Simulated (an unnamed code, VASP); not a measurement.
# Ta3WN2 in VASP and in the unnamed code

```
CELL_PARAMETERS angstrom
3.41021 1.96888 3.37820
-3.41021 1.96888 3.37820
0.00000 -3.93777 3.37820
ATOMIC_POSITIONS crystal
Ta 0.50000 0.00000 0.00000
Ta 0.00000 0.00000 0.50000
Ta 0.00000 0.50000 0.00000
W 0.00000 0.00000 0.00000
N 0.22036 0.22036 0.22036
N 0.77964 0.77964 0.77964
```

Change from the starting cell: species swapped into the Hf2Al3Au type (R-3m, No. 166).

Alike in both runs: functional PBE; k mesh 6 × 6 × 6; occupations gaussian, width 0.1 eV; no spin polarisation.

The unnamed code relaxed the structure, and its values are those at the end. VASP's run is a single point on that final structure, the one shown.

|  | VASP | unnamed code |
| --- | --- | --- |
| version | VASP 6.6.1 | unnamed code |
| potentials or method | VASP PAW PBE potentials, release 64 (Ta_pv, W_sv, N) | scalar-relativistic, plane waves, PAW |
| plane-wave cutoff (eV) | 520 | 420 |
| valence electrons in the cell | 57 | 63 |

The unnamed code gave:

| Item | Value |
| --- | --- |
| gap on the k mesh at the Fermi level (eV) | none |
| pressure (GPa) | 0.0 |
| rms of the force components (eV/Å) | 0.000 |

Q: Estimate VASP's values.

A: gap on the k mesh at the Fermi level (eV): none; pressure (GPa): 0.4; rms of the force components (eV/Å): 0.022.

A gap of «none» marks a metal or a gap that the smearing closes. With one functional, cell and mesh, what is left measures potentials, basis and numerics. VASP's potentials hold 57 valence electrons a cell and the unnamed code's 63, so a difference there can come from the potentials and not from the codes.

Neither program's run includes spin-orbit coupling.

Time and hardware:

|  | VASP | unnamed code |
| --- | --- | --- |
| wall time | not given | 59 s |
| run on | 1 core | 1 thread |
| processor | Intel Xeon 6975P-C (Granite Rapids) | Intel Xeon at 2.5 GHz (Skylake/Cascade Lake) |
| launch command | `mpirun -np 1 vasp_std > vasp.out` | `dft run input.yaml --threads 1 --pin off --max-ram 2560MiB --backend cpu --events-out ev --progress --plain --runs-dir out` |

Each time is that of a single run on a shared host, so it is rough. The unnamed code's time covers its whole relaxation, of 4 steps. The unnamed code was a development build. These times show the scale of the cost.
